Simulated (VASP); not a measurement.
Write the native input for VASP 6.6.1 that does the following.

```yaml
Task: single point
Functional: LDA
Potentials_or_basis: VASP PAW LDA potentials, release 64 (Al, N, O)
Cutoff: 520 eV
k_mesh: 1 × 1 × 1, shifted
Occupations: fermi-dirac, width 0.01 eV
Spin: no spin polarisation
Dipole_correction: no
Further_INCAR_settings: LREAL = Auto; ALGO = Normal; EDIFF = 1e-06; NBANDS = 89
```

The structure of Al16N16O (a cell with a defect) lies in POSCAR:

```
Al16N16O
1.0
    6.2595139100      0.0000000600      0.0000000000
   -3.1297570100      5.4208980300      0.0000000000
    0.0000000000      0.0000000000     10.0348065900
Al N O
16 16 1
Direct
    0.3431411100      0.1762052900      0.2543552000
    0.1759966300      0.3411867600      0.5074858000
    0.3430788500      0.1707490600      0.7524292800
    0.1726484000      0.3343574700      1.0046877300
    0.3348901000      0.6713824900      0.2620679800
    0.1762504300      0.8430755900      0.5004560500
    0.3449610500      0.6738471100      0.7536205300
    0.1759175900      0.8338391000      1.0063459200
    0.8442288000      0.1857455000      0.2605001200
    0.6747746700      0.3428207100      0.5015268400
    0.8412058100      0.1705635100      0.7527161700
    0.6696375800      0.3254859800      1.0021433200
    0.8405394100      0.6833039300      0.2455426700
    0.6752608100      0.8429239600      0.5006581100
    0.8454727000      0.6723300400      0.7368117400
    0.6439661600      0.8692034700      1.0238367300
    0.3409779100      0.1781237200      0.4430388000
    0.1749992000      0.3405337400      0.1948826600
    0.3376780400      0.1657055700      0.9428230100
    0.1773658700      0.3378119500      0.6967417100
    0.3378073500      0.6722276900      0.4486467900
    0.1840706800      0.8426049700      0.1977611100
    0.3448915700      0.6699020300      0.9446194700
    0.1832039800      0.8409265300      0.6885318200
    0.8443308200      0.1808946300      0.4476157000
    0.6765709300      0.3428552200      0.1922718400
    0.8389594800      0.1688366500      0.9422498200
    0.6746060300      0.3337311600      0.6895771100
    0.8408604600      0.6772206800      0.4409460200
    0.6647759600      0.8540945500      0.2105621100
    0.8725101000      0.6212438000      0.9164131200
    0.6779295400      0.8385158800      0.6918024800
   -0.1591658200     -0.2462644300      0.0306244100
```

These files were run (other wordings do the same):

INCAR

```
  PREC = Accurate
  ENCUT = 520
  EDIFF = 1E-6
  ISMEAR = -1
  SIGMA = 0.01
  LREAL = Auto
  LASPH = T
  NELM = 120
  ALGO = Normal
  ISIF = 2
  LWAVE = F
  LCHARG = F
  NBANDS = 89
  GGA_COMPAT = F
```

KPOINTS

```
Automatic mesh
0
Gamma
  1 1 1
  0.25 0.25 0.25
```

Potentials or basis: VASP PAW LDA potentials, release 64 (Al, N, O).

Launch:

```bash
$ cat potpaw_LDA.64/Al/POTCAR potpaw_LDA.64/N/POTCAR potpaw_LDA.64/O/POTCAR > POTCAR
$ mpirun -np 1 vasp_std > vasp.out
```

Results of the run:

The pressure is -2.4 GPa and the largest force is 0.309 eV/Å. The band gap on the k mesh is 4.48 eV.

Caveat: the k points lie up to 0.58 Å⁻¹ apart.

Run time: 5.5 min on 1 thread of Intel Xeon 8481C, with other jobs on the host, peak memory 0.4 GiB.
